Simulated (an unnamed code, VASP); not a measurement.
**One calculation of MgScF3, two programs**

```xyz
5
Lattice="3.6837 0.0000 0.0000 0.0000 3.6837 0.0000 0.0000 0.0000 3.6837" Properties=species:S:1:pos:R:3 pbc="T T T"
Sc    1.8419    1.8419    1.8419
Mg    0.0000    0.0000    0.0000
F     1.8419    0.0000    0.0000
F     0.0000    1.8419    0.0000
F     0.0000    0.0000    1.8419
```

Alike in both runs: task relaxation of cell and atoms; functional r2SCAN; k mesh 5 × 5 × 5; no spin polarisation; Hubbard terms Sc d U = 3.0 eV.

|  | VASP | unnamed code |
| --- | --- | --- |
| version | VASP 6.6.1 | unnamed code |
| potentials or method | VASP PAW PBE potentials, release 64 (Sc_sv, Mg, F), cutoff 600 eV | PAW plane waves |
| occupations | fermi-dirac, width 0.1 eV | fermi-dirac |
| valence electrons in the cell | 34 | 42 |

VASP gave:

| Property | Result |
| --- | --- |
| gap on the k mesh at the Fermi level, each at its own relaxed structure (eV) | none |
| relaxed volume (Å³/atom) | 12.73 |
| relaxed cell length with the largest relative difference (Å) | 3.992 |

Q: What did the unnamed code give for the same quantities?

A: gap on the k mesh at the Fermi level, each at its own relaxed structure (eV): none; relaxed volume (Å³/atom): 12.86; relaxed cell length with the largest relative difference (Å): 4.006.

VASP's potentials were made for PBE, not for r2SCAN. The programs project onto different local orbitals, so the same U acts differently, and such runs can settle in different states. A gap of «none» marks a metal or a gap that the smearing closes. VASP's potentials hold 34 valence electrons a cell and the unnamed code's 42, so a difference there can come from the potentials and not from the codes. The unnamed code's warnings: end state compared, filled band counts differ across k points.

Noted on VASP's run: the volume moved by over 15 %.

How long it took:

|  | VASP | unnamed code |
| --- | --- | --- |
| wall time | not given | 62 s |
| run on | 1 core | 1 thread |
| processor | Intel Xeon Platinum 8259CL (Skylake/Cascade Lake) | Intel Xeon Platinum 8375C (Ice Lake) |
| launch command | `mpirun -np 1 vasp_std > vasp.out` | `dft run input.yaml --threads 1 --pin off --max-ram 2560MiB --backend cpu --events-out ev --progress --plain --runs-dir out` |

Each time is that of a single run on a shared host, so it is rough. The unnamed code's time covers its whole relaxation, of 9 steps. The unnamed code was a development build. These times show the scale of the cost.
